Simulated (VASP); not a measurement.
Set up this calculation in VASP 6.6.1, as the native input.

```
Task                   : relaxation of cell and atoms
Functional             : r2SCAN
Potentials or basis    : VASP PAW PBE potentials, release 64 (Ge_d)
Cutoff                 : 550 eV
k mesh                 : 5 × 5 × 5
Occupations            : gaussian, width 0.01 eV
Spin                   : no spin polarisation
Dipole correction      : no
Further INCAR settings : ALGO = Normal; EDIFF = 1e-07; IBRION = 2; EDIFFG = -0.02; NSW = 60; ISIF = 3
```

Ge:

```
Ge
1.0
     0.00000    2.82891    2.82891
     2.82891    0.00000    2.82891
     2.82891    2.82891    0.00000
Ge
2
Direct
  0.00000 0.00000 0.00000
  0.25000 0.25000 0.25000
```

These files were run (other wordings do the same):

POSCAR

```
Ge
1.0
    0.0000000000      2.8289100000      2.8289100000
    2.8289100000      0.0000000000      2.8289100000
    2.8289100000      2.8289100000      0.0000000000
Ge
2
Direct
    0.0000000000      0.0000000000      0.0000000000
    0.2500000000      0.2500000000      0.2500000000
```

INCAR.step1

```
SYSTEM = Ge
PREC     = Accurate       ! precision mode
ENCUT    = 550            ! plane-wave cutoff, eV
ISMEAR   = 0              ! smearing method
SIGMA    = 0.01           ! smearing width, eV
LREAL    = .FALSE.        ! projectors in reciprocal space
LASPH    = .TRUE.         ! aspherical terms in the spheres
NELM     = 120            ! most SCF steps
GGA      = PE             ! functional
ALGO     = Normal         ! electronic algorithm
EDIFF    = 1E-5           ! SCF threshold, eV
LWAVE    = .TRUE.         ! write WAVECAR
LCHARG   = .FALSE.        ! write CHGCAR
GGA_COMPAT= .FALSE.      
IBRION   = 2              ! ionic algorithm
ISIF     = 3              ! what is computed and relaxed
EDIFFG   = -0.005         ! ionic threshold
NELMIN   = 4            
NSW      = 100            ! ionic steps
```

INCAR.step2

```
SYSTEM = Ge
PREC     = Accurate       ! precision mode
ENCUT    = 550            ! plane-wave cutoff, eV
EDIFF    = 1E-7           ! SCF threshold, eV
ISMEAR   = 0              ! smearing method
SIGMA    = 0.01           ! smearing width, eV
LREAL    = .FALSE.        ! projectors in reciprocal space
LASPH    = .TRUE.         ! aspherical terms in the spheres
NELM     = 120            ! most SCF steps
ALGO     = Normal         ! electronic algorithm
ISIF     = 3              ! what is computed and relaxed
LWAVE    = .FALSE.        ! write WAVECAR
LCHARG   = .FALSE.        ! write CHGCAR
METAGGA  = R2SCAN         ! meta-GGA
LMIXTAU  = .TRUE.       
IBRION   = 2              ! ionic algorithm
NSW      = 60             ! ionic steps
EDIFFG   = -0.02          ! ionic threshold
ISTART   = 1            
GGA_COMPAT= .FALSE.      
NELMIN   = 4
```

KPOINTS

```
Automatic mesh
0
G
  5 5 5
  0 0 0
```

Potentials or basis: VASP PAW PBE potentials, release 64 (Ge_d).

Run with:

```sh
$ cat potpaw_PBE.64/Ge_d/POTCAR > POTCAR
$ cp INCAR.step1 INCAR
$ mpirun -np 1 vasp_std > vasp.out
$ cp INCAR.step2 INCAR
$ mpirun -np 1 vasp_std > vasp.out
```

Results of the run:

| Quantity | Value |
| --- | --- |
| Relaxed volume | 22.83 Å³/atom |
| Relaxed cell | a = 4.012 Å, b = 4.012 Å, c = 4.012 Å, α = 60.00°, β = 60.00°, γ = 60.00° |
| Space group after relaxing (to 0.1 Å) | Fd-3m (No. 227) |
| Energy gained by relaxing | 0.4 meV/atom |
| Ionic steps | 3 |
| Pressure after relaxing | 0.0 GPa |
| Band gap on the k mesh | 0.33 eV |

Caveat: the PAW data sets were made with another functional, which shifts forces and pressure a little; an odd mesh through Γ misses points on the zone boundary, where band edges can lie.

Run time: 4.2 min on 1 thread of Intel Xeon 8481C, on a shared host, peak memory 0.19 GiB.
